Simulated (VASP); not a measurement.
# SiC (F-43m) in VASP: further runs

SiC is run at these levels: PBE, r2SCAN; tasks: single point.

Everything below comes from runs of VASP 6.6.1. Logs are shortened: lines on timing, memory, paths and dates and some standing lists are left out, and cuts for length are marked.

### Step 1. The cell of the first run

It takes space group F-43m (No. 216, cubic). The conventional cell has a = 4.389 Å, b = 4.389 Å, c = 4.389 Å, α = 90.00°, β = 90.00°, γ = 90.00°. Within 2.5 Å of Si (site symmetry -43m) lie 4 C at 1.90 Å. C (site symmetry -43m) has 4 Si at 1.90 Å within 2.5 Å.

### Step 2. Single point, PBE (10.57 Å³/atom)

Input file INCAR:

```
SYSTEM = SiC
PREC = Accurate
ENCUT = 600
EDIFF = 1E-6
ISMEAR = 0
SIGMA = 0.05
LREAL = .False.
LASPH = .True.
NELM = 120
ALGO = Normal
ISIF = 2
LWAVE = .False.
LCHARG = .False.
GGA = PE
NBANDS = 11
GGA_COMPAT = .False.
```

Input file KPOINTS:

```
Automatic mesh
0
Gamma
  8 8 8
  0 0 0
```

Input file POSCAR:

```
SiC
1.0
    0.0000000000      2.1947180381      2.1947180381
    2.1947180381      0.0000000000      2.1947180381
    2.1947180381      2.1947180381      0.0000000000
Si C
1 1
Direct
    0.0000000000      0.0000000000      0.0000000000
    0.2500000000      0.2500000000      0.2500000000
```

Potentials or basis: VASP PAW PBE potentials, release 64 (Si, C).

Launch:

```sh
$ cat potpaw_PBE.64/Si/POTCAR potpaw_PBE.64/C/POTCAR > POTCAR
$ mpirun -np 1 vasp_std > vasp.out
```

OUTCAR:

```text
SYSTEM = SiC
   PREC = Accurate
   ENCUT = 600
   EDIFF = 1E-6
   ISMEAR = 0
   LREAL = .False.
   LASPH = .True.
   NELM = 120
   ISIF = 2
   GGA = PE

 ion  position               nearest neighbor table
   1  0.000  0.000  0.000-   2 1.90   2 1.90   2 1.90   2 1.90
   2  0.250  0.250  0.250-   1 1.90   1 1.90   1 1.90   1 1.90

  LATTYP: Found a face centered cubic cell.
 ALAT       =     4.3894360762

  Lattice vectors:

 A1 = (   0.0000000000,   2.1947180381,   2.1947180381)
 A2 = (   2.1947180381,   0.0000000000,   2.1947180381)
 A3 = (   2.1947180381,   2.1947180381,   0.0000000000)

Analysis of symmetry for initial positions (statically):
=====================================================================
 Subroutine PRICEL returns:
 Original cell was already a primitive cell.

 Routine SETGRP: Setting up the symmetry group for a
 face centered cubic supercell.

 Subroutine GETGRP returns: Found 24 space group operations
 (whereof 24 operations were pure point group operations)
 out of a pool of 48 trial point group operations.

The static configuration has the point symmetry T_d .

Analysis of symmetry for dynamics (positions and initial velocities):
=====================================================================
 Subroutine PRICEL returns:
 Original cell was already a primitive cell.

 Routine SETGRP: Setting up the symmetry group for a
 face centered cubic supercell.

 Subroutine GETGRP returns: Found 24 space group operations
 (whereof 24 operations were pure point group operations)
 out of a pool of 48 trial point group operations.

The dynamic configuration has the point symmetry T_d .

 Subroutine INISYM returns: Found 24 space group operations
 (whereof 24 operations are pure point group operations),
 and found     1 'primitive' translations

----------------------------------------------------------------------------------------

                                     Primitive cell

  volume of cell :      21.1430

  direct lattice vectors                    reciprocal lattice vectors
     0.000000000  2.194718038  2.194718038    -0.227819698  0.227819698  0.227819698
     2.194718038  0.000000000  2.194718038     0.227819698 -0.227819698  0.227819698
     2.194718038  2.194718038  0.000000000     0.227819698  0.227819698 -0.227819698

  length of vectors
     3.103800015  3.103800015  3.103800015     0.394595291  0.394595291  0.394595291

  position of ions in fractional coordinates (direct lattice)
     0.000000000  0.000000000  0.000000000
     0.250000000  0.250000000  0.250000000

  ion indices of the primitive-cell ions
   primitive index   ion index
                 1           1
                 2           2

----------------------------------------------------------------------------------------

 KPOINTS: Automatic mesh

Automatic generation of k-mesh.
 Grid dimensions read from file:
 generate k-points for:    8    8    8

 Generating k-lattice:

  Cartesian coordinates                     Fractional coordinates (reciprocal lattice)
    -0.028477462  0.028477462  0.028477462     0.125000000  0.000000000  0.000000000
     0.028477462 -0.028477462  0.028477462     0.000000000  0.125000000  0.000000000
     0.028477462  0.028477462 -0.028477462     0.000000000  0.000000000  0.125000000

  Length of vectors
     0.049324411  0.049324411  0.049324411

  Shift w.r.t. Gamma in fractional coordinates (k-lattice)
     0.000000000  0.000000000  0.000000000

 Subroutine IBZKPT returns following result:
 ===========================================

 Found     29 irreducible k-points:

 Following reciprocal coordinates:
            Coordinates               Weight
  0.000000  0.000000  0.000000      1.000000
  0.125000  0.000000  0.000000      8.000000
  0.250000  0.000000  0.000000      8.000000
  0.375000  0.000000  0.000000      8.000000
  0.500000  0.000000  0.000000      4.000000
  0.125000  0.125000  0.000000      6.000000
[... 16 lines left out ...]
  0.500000  0.250000  0.125000     48.000000
 -0.375000  0.250000  0.125000     24.000000
 [... further k-points ...]
   k-points           NKPTS =     29   k-points in BZ     NKDIM =     29   number of bands    NBANDS=     11
   number of dos      NEDOS =    301   number of ions     NIONS =      2
   total plane-waves  NPLWV =  21952
   dimension x,y,z NGX =    28 NGY =   28 NGZ =   28
   dimension x,y,z NGXF=    56 NGYF=   56 NGZF=   56
   ions per type =               1   1
   NGX,Y,Z   is equivalent  to a cutoff of  15.00, 15.00, 15.00 a.u.
   NGXF,Y,Z  is equivalent  to a cutoff of  29.99, 29.99, 29.99 a.u.
 SYSTEM =  SiC
   PREC   = accura    normal or accurate (medium, high low for compatibility)
   ISTART =      0    job   : 0-new  1-cont  2-samecut
   ICHARG =      2    charge: 1-file 2-atom 10-const
   ISPIN  =      1    spin polarized calculation?
   LNONCOLLINEAR =      F non collinear calculations
   LSORBIT =      F    spin-orbit coupling
[... 63 lines left out ...]
      3       7.8671      2.00000
      4       7.8671      2.00000
      5      13.8481      0.00000
      6      15.0260      0.00000
      7      15.0260      0.00000
      8      15.0260      0.00000
      9      22.2484      0.00000
     10      22.2484      0.00000
     11      24.0151      0.00000

 k-point     2 :       0.1250    0.0000    0.0000
  band No.  band energies     occupation
      1      -7.0688      2.00000
      2       6.3892      2.00000
      3       7.6671      2.00000
      4       7.6671      2.00000
      5      14.1311      0.00000
      6      15.3737      0.00000
      7      15.3737      0.00000
      8      15.5119      0.00000
      9      21.0521      0.00000
     10      21.0521      0.00000
     11      23.7487      0.00000

 k-point     3 :       0.2500    0.0000    0.0000
  band No.  band energies     occupation
      1      -6.1938      2.00000
      2       3.6131      2.00000
      3       7.2642      2.00000
      4       7.2642      2.00000
      5      13.6658      0.00000
      6      15.6413      0.00000
      7      15.6413      0.00000
      8      17.0291      0.00000
      9      20.8690      0.00000
     10      20.8690      0.00000
     11      22.8214      0.00000

 k-point     4 :       0.3750    0.0000    0.0000
  band No.  band energies     occupation
      1      -4.8675      2.00000
      2       0.9189      2.00000
      3       6.9387      2.00000
      4       6.9387      2.00000
      5      13.2505      0.00000
      6      15.2485      0.00000
      7      15.2485      0.00000
      8      17.7467      0.00000
      9      22.8015      0.00000
     10      22.8015      0.00000
     11      23.1640      0.00000

 k-point     5 :       0.5000    0.0000    0.0000
  band No.  band energies     occupation
      1      -3.8814      2.00000
      2      -0.5500      2.00000
      3       6.8202      2.00000
      4       6.8202      2.00000
      5      13.1065      0.00000
      6      15.0068      0.00000
      7      15.0068      0.00000
      8      17.8013      0.00000
      9      23.8079      0.00000
     10      24.8758      0.00000
     11      24.8758      0.00000
[... 211 lines left out ...]
 k-point    21 :       0.5000    0.5000    0.0000
  band No.  band energies     occupation
      1      -2.4518      2.00000
      2       0.1395      2.00000
      3       4.7239      2.00000
      4       4.7239      2.00000
      5       9.2433      0.00000
      6      12.1146      0.00000
      7      21.6502      0.00000
      8      21.6502      0.00000
      9      22.3674      0.00000
     10      27.7608      0.00000
     11      29.7262      0.00000

 k-point    22 :       0.3750    0.2500    0.1250
  band No.  band energies     occupation
      1      -5.4335      2.00000
      2       3.4071      2.00000
      3       5.0464      2.00000
      4       6.6025      2.00000
      5      13.1592      0.00000
      6      15.3394      0.00000
      7      16.1815      0.00000
      8      17.7565      0.00000
      9      19.9349      0.00000
     10      23.6768      0.00000
     11      27.0547      0.00000

 k-point    23 :       0.5000    0.2500    0.1250
  band No.  band energies     occupation
      1      -4.1602      2.00000
      2       1.4167      2.00000
      3       4.3099      2.00000
      4       5.9676      2.00000
      5      13.1202      0.00000
      6      15.3069      0.00000
      7      16.8948      0.00000
      8      18.1483      0.00000
      9      21.0551      0.00000
     10      24.1468      0.00000
     11      26.9431      0.00000

 k-point    24 :      -0.3750    0.2500    0.1250
  band No.  band energies     occupation
      1      -3.2439      2.00000
      2       0.1365      2.00000
      3       4.1941      2.00000
      4       5.6398      2.00000
      5      13.0692      0.00000
      6      14.9922      0.00000
      7      17.8351      0.00000
      8      18.6861      0.00000
      9      21.0813      0.00000
     10      23.8960      0.00000
     11      26.9349      0.00000

 [... further k-points ...]

------------------------ aborting loop because EDIFF is reached ----------------------------------------

  FORCE on cell =-STRESS in cart. coord.  units (eV):
  Direction    XX          YY          ZZ          XY          YZ          ZX
  --------------------------------------------------------------------------------------
  -------------------------------------------------------------------------------------
  Total       -0.2067956     -0.2067956     -0.2067956     -0.0000000     -0.0000000      0.0000000
  in kB      -15.6705993    -15.6705993    -15.6705993     -0.0000000     -0.0000000      0.0000000
  external PRESSURE =     -15.6705993 kB  Pullay stress =       0.0000000 kB

 VOLUME and BASIS-vectors are now :
 -----------------------------------------------------------------------------
  energy-cutoff  :      600.00
  volume of cell :       21.14
      direct lattice vectors                 reciprocal lattice vectors
     0.000000000  2.194718038  2.194718038    -0.227819698  0.227819698  0.227819698
     2.194718038  0.000000000  2.194718038     0.227819698 -0.227819698  0.227819698
     2.194718038  2.194718038  0.000000000     0.227819698  0.227819698 -0.227819698

 POSITION                                       TOTAL-FORCE (eV/Angst)
 -----------------------------------------------------------------------------------
      0.00000      0.00000      0.00000        -0.000000     -0.000000     -0.000000
      1.09736      1.09736      1.09736         0.000000      0.000000      0.000000
 -----------------------------------------------------------------------------------
    total drift:                               -0.000000     -0.000000     -0.000000

  FREE ENERGIE OF THE ION-ELECTRON SYSTEM (eV)
  ---------------------------------------------------
  free  energy   TOTEN  =       -15.0605166821 eV

  energy  without entropy=      -15.0605166820  energy(sigma->0) =      -15.06051668
```

Run time: 9.7 s. Hardware: 1 thread of Intel Xeon (Emerald Rapids), shared host; peak memory 0.15 GiB.

Results:

| Property | Result |
| --- | --- |
| Free energy | -15.0605 eV |
| Pressure | -1.6 GPa |
| Band gap on the k mesh | 1.38 eV (least direct gap 4.52 eV) |

### Step 3. Single point, r2SCAN

This run uses another cell than the first one, of 10.50 Å³/atom.

Input file POSCAR:

```
SiC
1.0
    0.0000000000      2.1898640543      2.1898640543
    2.1898640543      0.0000000000      2.1898640543
    2.1898640543      2.1898640543      0.0000000000
Si C
1 1
Direct
    0.0000000000      0.0000000000      0.0000000000
    0.2500000000      0.2500000000      0.2500000000
```

Input file INCAR.step1:

```
ALGO     = Normal         # electronic algorithm
EDIFF    = 1E-5           # SCF threshold, eV
ENCUT    = 660            # plane-wave cutoff, eV
GGA      = PE             # functional
GGA_COMPAT= F            
ISMEAR   = 0              # smearing method
LASPH    = T              # aspherical terms in the spheres
LCHARG   = F              # write CHGCAR
LREAL    = F              # projectors in reciprocal space
LWAVE    = T              # write WAVECAR
NBANDS   = 11             # bands
NELM     = 120            # most SCF steps
PREC     = Accurate       # precision mode
SIGMA    = 0.05           # smearing width, eV
```

Input file INCAR.step2:

```
ALGO     = Normal         # electronic algorithm
EDIFF    = 1E-6           # SCF threshold, eV
ENCUT    = 660            # plane-wave cutoff, eV
GGA_COMPAT= F            
ISIF     = 2              # what is computed and relaxed
ISMEAR   = 0              # smearing method
ISTART   = 1            
LASPH    = T              # aspherical terms in the spheres
LCHARG   = F              # write CHGCAR
LMIXTAU  = T            
LREAL    = F              # projectors in reciprocal space
LWAVE    = F              # write WAVECAR
METAGGA  = R2SCAN         # meta-GGA
NBANDS   = 11             # bands
NELM     = 120            # most SCF steps
PREC     = Accurate       # precision mode
SIGMA    = 0.05           # smearing width, eV
```

Input file KPOINTS:

```
k-points
0
Gamma
  10 10 10
```

Potentials or basis: VASP PAW PBE potentials, release 64 (Si, C).

Launch:

```sh
$ cat potpaw_PBE.64/Si/POTCAR potpaw_PBE.64/C/POTCAR > POTCAR
$ cp INCAR.step1 INCAR
$ mpirun -np 1 vasp_std > vasp.out
$ cp INCAR.step2 INCAR
$ mpirun -np 1 vasp_std > vasp.out
```

Run time: 63 s. Hardware: 1 thread of Intel Xeon 8481C, shared host; peak memory 0.16 GiB.

Results (log left out):

| Item | Value |
| --- | --- |
| Free energy | -19.3274 eV |
| Pressure | -3.9 GPa |
| Band gap on the k mesh | 1.74 eV (least direct gap 5.04 eV) |

Levels at points of the mesh, in eV from the valence-band top:
```csv
k point,band 2,band 3,band 4,band 5,band 6,band 7
"(0.00, 0.00, 0.00)",0.00,0.00,0.00,6.65,7.74,7.74
"(0.50, 0.00, 0.00)",-8.74,-1.10,-1.10,5.85,7.69,7.69
"(0.50, 0.50, 0.00)",-8.00,-3.30,-3.30,1.74,4.77,14.94
```

Caveat: the cell stands under tension; the PAW data sets were made with another functional, which shifts forces and pressure a little.

### Step 4. Single point, PBE

This run uses another cell than the first one, of 10.35 Å³/atom.

Input file INCAR:

```
ALGO = Normal
EDIFF = 1E-6
ENCUT = 600
GGA = PE
GGA_COMPAT = F
ISIF = 2
ISMEAR = 0
LASPH = T
LCHARG = F
LREAL = F
LWAVE = F
NBANDS = 11
NELM = 120
PREC = Accurate
SIGMA = 0.05
```

Input file KPOINTS:

```
k-points
0
Gamma
  8 8 8
```

Input file POSCAR:

```
SiC
1.0
    0.0000000000      2.1790000000      2.1790000000
    2.1790000000      0.0000000000      2.1790000000
    2.1790000000      2.1790000000      0.0000000000
Si C
1 1
Direct
    0.0000000000      0.0000000000      0.0000000000
    0.2500000000      0.2500000000      0.2500000000
```

Launch:

```sh
$ cat potpaw_PBE.64/Si/POTCAR potpaw_PBE.64/C/POTCAR > POTCAR
$ mpirun -np 1 vasp_std > vasp.out
```

Wall time 10 s (1 thread of Intel Xeon 8481C, shared host); peak memory 0.15 GiB.

The run converged. Its results:

```yaml
Free_energy: -15.0581 eV
Pressure: 3.1 GPa
Band_gap_on_the_k_mesh: 1.36 eV (least direct gap 4.54 eV)
```

Levels at points of the mesh, in eV from the valence-band top:
| k point | band 1 | band 2 | band 3 | band 4 | band 5 | band 6 | band 7 | band 8 |
| --- | --- | --- | --- | --- | --- | --- | --- | --- |
| (0.00, 0.00, 0.00) | -15.40 | 0.00 | 0.00 | 0.00 | 6.23 | 7.31 | 7.31 | 7.31 |
| (0.50, 0.00, 0.00) | -11.84 | -8.53 | -1.05 | -1.05 | 5.43 | 7.23 | 7.23 | 10.05 |
| (0.50, 0.50, 0.00) | -10.39 | -7.79 | -3.19 | -3.19 | 1.36 | 4.32 | 14.03 | 14.03 |

Caveat: the cell stands under pressure.

### Step 5. Single point, r2SCAN (10.25 Å³/atom)

This run uses another cell than the first one, of 10.25 Å³/atom.

Input file POSCAR:

```
SiC
1.0
    0.0000000000      2.1724996118      2.1724996118
    2.1724996118      0.0000000000      2.1724996118
    2.1724996118      2.1724996118      0.0000000000
Si C
1 1
Direct
    0.0000000000      0.0000000000      0.0000000000
    0.2500000000      0.2500000000      0.2500000000
```

Input file INCAR.step1:

```
SYSTEM = SiC
ALGO     = Normal         ! electronic algorithm
EDIFF    = 1E-5           ! SCF threshold, eV
ENCUT    = 660            ! plane-wave cutoff, eV
GGA      = PE             ! functional
GGA_COMPAT= .FALSE.      
ISMEAR   = 0              ! smearing method
LASPH    = .TRUE.         ! aspherical terms in the spheres
LCHARG   = .FALSE.        ! write CHGCAR
LREAL    = .FALSE.        ! projectors in reciprocal space
LWAVE    = .TRUE.         ! write WAVECAR
NBANDS   = 11             ! bands
NELM     = 120            ! most SCF steps
PREC     = Accurate       ! precision mode
SIGMA    = 0.05           ! smearing width, eV
```

Input file INCAR.step2:

```
SYSTEM = SiC
ALGO     = Normal         ! electronic algorithm
EDIFF    = 1E-6           ! SCF threshold, eV
ENCUT    = 660            ! plane-wave cutoff, eV
GGA_COMPAT= .FALSE.      
ISIF     = 2              ! what is computed and relaxed
ISMEAR   = 0              ! smearing method
ISTART   = 1            
LASPH    = .TRUE.         ! aspherical terms in the spheres
LCHARG   = .FALSE.        ! write CHGCAR
LMIXTAU  = .TRUE.       
LREAL    = .FALSE.        ! projectors in reciprocal space
LWAVE    = .FALSE.        ! write WAVECAR
METAGGA  = R2SCAN         ! meta-GGA
NBANDS   = 11             ! bands
NELM     = 120            ! most SCF steps
PREC     = Accurate       ! precision mode
SIGMA    = 0.05           ! smearing width, eV
```

Input file KPOINTS:

```
k-points
0
G
  10 10 10
  0 0 0
```

Launch:

```sh
$ cat potpaw_PBE.64/Si/POTCAR potpaw_PBE.64/C/POTCAR > POTCAR
$ cp INCAR.step1 INCAR
$ mpirun -np 1 vasp_std > vasp.out
$ cp INCAR.step2 INCAR
$ mpirun -np 1 vasp_std > vasp.out
```

Wall time 66 s (1 thread of Intel Xeon (Emerald Rapids), shared host); peak memory 0.16 GiB.

The run converged. Its results:

- Free energy: -19.3308 eV
- Pressure: 1.4 GPa
- Band gap on the k mesh: 1.72 eV (least direct gap 5.07 eV)

Levels at points of the mesh, in eV from the valence-band top:
| k point | band 2 | band 3 | band 4 | band 5 | band 6 | band 7 |
| --- | --- | --- | --- | --- | --- | --- |
| (0.00, 0.00, 0.00) | 0.00 | 0.00 | 0.00 | 6.95 | 7.92 | 7.92 |
| (0.50, 0.00, 0.00) | -8.87 | -1.11 | -1.11 | 6.08 | 7.79 | 7.79 |
| (0.50, 0.50, 0.00) | -8.08 | -3.35 | -3.35 | 1.72 | 4.86 | 15.24 |

Caveat: the PAW data sets were made with another functional, which shifts forces and pressure a little.

### Step 6. Summary

| level | cell | k mesh | cutoff (eV) | gap on the mesh (eV) | pressure (GPa) |
| --- | --- | --- | --- | --- | --- |
| PBE | a = 3.104 Å, angles 60.0°, 2 atoms | 8 × 8 × 8 | 600 | 1.38 | -1.6 |
| r2SCAN | a = 3.097 Å, angles 60.0°, 2 atoms | 10 × 10 × 10 | 660 | 1.74 | -3.9 |
| PBE | a = 3.082 Å, angles 60.0°, 2 atoms | 8 × 8 × 8 | 600 | 1.36 | 3.1 |
| r2SCAN | a = 3.072 Å, angles 60.0°, 2 atoms | 10 × 10 × 10 | 660 | 1.72 | 1.4 |

Alike in all rows: task single point; potentials or basis VASP PAW PBE potentials, release 64 (Si, C); no spin polarisation; smearing gaussian 0.05 eV.

Caveats: the PAW data sets were made with another functional, which shifts forces and pressure a little (at least some runs); the cell stands under tension (at least some runs); the cell stands under pressure (at least some runs).

Absolute energies hang on the potentials; compare differences alone.
